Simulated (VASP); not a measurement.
# FeH2O2: single point with PBE+D3(BJ)

The system is FeH2O2.

```
Fe H O
1.0
     3.19473    0.00000    0.00000
    -1.59736    2.76671    0.00000
     0.00000    0.00000    4.56881
Fe H O
1 2 2
Cartesian
  0.0000 0.0000 0.0000
  0.0000 1.8445 2.5233
  1.5974 0.9222 2.0455
  0.0000 1.8445 3.4961
  1.5974 0.9222 1.0727
```

```json
{
 "Program": "VASP 6.6.1",
 "Task": "single point",
 "Functional": "PBE",
 "Dispersion": "D3(BJ)",
 "Potentials or basis": "VASP PAW PBE potentials, release 64 (Fe, H, O)",
 "Cutoff": "520 eV",
 "k mesh": "12 × 12 × 8",
 "Occupations": "gaussian, width 0.01 eV",
 "Spin": "collinear spin, ferromagnetic start",
 "Starting moments": "[3.78, 0.0, 0.0, 0.0, 0.0] μB"
}
```

The pressure is 0.0 GPa. The largest force is 0.111 eV/Å and the band gap on the k mesh is 0.15 eV (least direct gap 0.28 eV). The net moment is 4.00 μB per cell and the site moments are Fe +3.62; H +0.00; O +0.13 μB. The valence electrons inside the program's atomic spheres are Fe 6.70; H 0.75; O 5.12. The dispersion energy per atom is -0.140 eV.

Forces in eV/Å, atoms in the order of the input:
```
Fe   0.000  0.000  0.000
H    0.000  0.000 -0.111
H    0.000  0.000  0.111
O    0.000  0.000  0.087
O    0.000  0.000 -0.087
```

Stress tensor (GPa, compression positive):
```
-0.38  0.00  0.00
 0.00 -0.38  0.00
 0.00  0.00  0.63
```

Levels at points of the mesh, in eV from the valence-band top:
Spin up:
```
           k point  band 11  band 12  band 13  band 14  band 15  band 16
(0.00, 0.00, 0.00)    -2.49    -1.29    -1.29     0.53     4.44     8.82
(0.50, 0.00, 0.00)    -2.58    -2.01    -1.05     4.73     6.58     6.94
(0.00, 0.00, 0.50)    -2.56    -1.10    -1.10     2.75     4.13     8.79
(0.50, 0.00, 0.50)    -2.51    -1.93    -1.30     5.18     5.34     7.85
```
Spin down:
| k point | band 6 | band 7 | band 8 | band 9 | band 10 | band 11 | band 12 | band 13 |
| --- | --- | --- | --- | --- | --- | --- | --- | --- |
| (0.00, 0.00, 0.00) | -5.22 | -3.61 | -3.61 | -0.19 | 0.23 | 0.23 | 0.98 | 1.83 |
| (0.50, 0.00, 0.00) | -5.55 | -4.88 | -4.60 | -0.59 | 0.37 | 0.50 | 1.70 | 2.18 |
| (0.00, 0.00, 0.50) | -5.06 | -3.84 | -3.84 | -0.28 | 0.19 | 0.19 | 1.99 | 1.99 |
| (0.50, 0.00, 0.50) | -5.33 | -5.01 | -4.44 | -0.39 | 0.40 | 0.48 | 1.65 | 2.06 |

Wall time 2.1 min on 1 thread of Intel(R) Xeon(R) Platinum 8488C (Sapphire Rapids), with other jobs on the host, peak memory 0.32 GiB.

Caveat: a cell with one magnetic atom can't hold antiferromagnetic order, which such compounds often take. A k mesh can miss the band edges.
